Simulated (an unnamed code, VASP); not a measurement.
**One calculation of AlP, two programs**

The input INCAR:

```
SYSTEM = AlP
PREC     = Accurate       ! precision mode
ENCUT    = 400            ! plane-wave cutoff, eV
EDIFF    = 1E-6           ! SCF threshold, eV
ISMEAR   = 0              ! smearing method
SIGMA    = 0.05           ! smearing width, eV
LREAL    = .FALSE.        ! projectors in reciprocal space
LASPH    = .TRUE.         ! aspherical terms in the spheres
NELM     = 120            ! most SCF steps
ALGO     = Normal         ! electronic algorithm
ISIF     = 2              ! what is computed and relaxed
LWAVE    = .FALSE.        ! write WAVECAR
LCHARG   = .FALSE.        ! write CHGCAR
LDIPOL   = .TRUE.       
IDIPOL   = 3            
DIPOL    = 0.5 0.5 0.383
GGA      = PE             ! functional
IVDW     = 12             ! dispersion correction
NBANDS   = 16             ! bands
GGA_COMPAT= .FALSE.      
NELMDL   = -8
```

Contents of KPOINTS:

```
Automatic mesh
0
G
  9 9 1
  0 0 0
```

File POSCAR:

```
AlP
1.0
    3.9263056458      0.0000000000      0.0000000000
   -1.9631528229      3.4002804323      0.0000000000
    0.0000000000      0.0000000000     17.5175017991
Al P
2 2
Direct
    0.3333333333      0.6666666667      0.2573854966
    0.3333333333      0.8333333333      0.5090624166
    0.6666666667      0.3333333333      0.2568859448
    0.0000000000      1.1666666667      0.5085628648
```

Input for the unnamed code:

```yaml
crystal:
  lattice:
    - [3.9263063881, 0.0, 0.0]
    - [-1.963153194, 3.4002810751, 0.0]
    - [0.0, 0.0, 17.5175123072]
  atoms:
    - { symbol: Al, position: [0.3333333333, 0.6666666667, 0.2573856421] }
    - { symbol: P, position: [0.6666666667, 0.3333333333, 0.2568857907] }
    - { symbol: Al, position: [0.3333333333, 0.8333333333, 0.5090627111] }
    - { symbol: P, position: [0.0, 1.1666666667, 0.5085628597] }
basis:
  ecutwfc: 420
kpoints:
  mp_grid: { grid: [9, 9, 1] }
hamiltonian:
  xc: pbe
  pseudopotentials: { kind: paw, paw: { folder: soft_1 } }
  dispersion: d3bj
scf:
  occupations: { method: gaussian, width: 0.05 }
output:
  forces: true
  eigenvalues: true
efield:
  axis: 3
  dipole_correction: true
  ramp_width: 0.04
```

Alike in both runs: task single point; functional PBE; dispersion D3(BJ); k mesh 9 × 9 × 1; occupations gaussian, width 0.05 eV; no spin polarisation.

```csv
,VASP,unnamed code
version,VASP 6.6.1,unnamed code
potentials or method,"VASP PAW PBE potentials, release 64 (Al, P)","scalar-relativistic, plane waves, PAW"
plane-wave cutoff (eV),400,420
valence electrons in the cell,16,16
```

|  | VASP | unnamed code | unnamed code less VASP |
| --- | --- | --- | --- |
| gap on the k mesh at the Fermi level (eV) | 2.10 | 2.10 | -0.001 |
| least direct gap on the mesh (eV) | 2.15 | 2.15 | 0.000 |
| rms of the force components (eV/Å) | 0.032 | 0.032 | +0.0001 |

Run times:

|  | unnamed code | VASP |
| --- | --- | --- |
| wall time | 16 s | not given |
| run on | 1 thread | 1 core |
| processor | Arm Neoverse V2 | Intel Xeon 8481C |
| launch command | `dft run input.yaml --threads 1 --pin off --max-ram 3072MiB --backend cpu --events-out ev --progress --plain --runs-dir out` | `mpirun -np 1 vasp_std > vasp.out` |

Each run was timed once on a shared host, so it is rough. A time includes anything else that the run computed. The unnamed code was a development build.
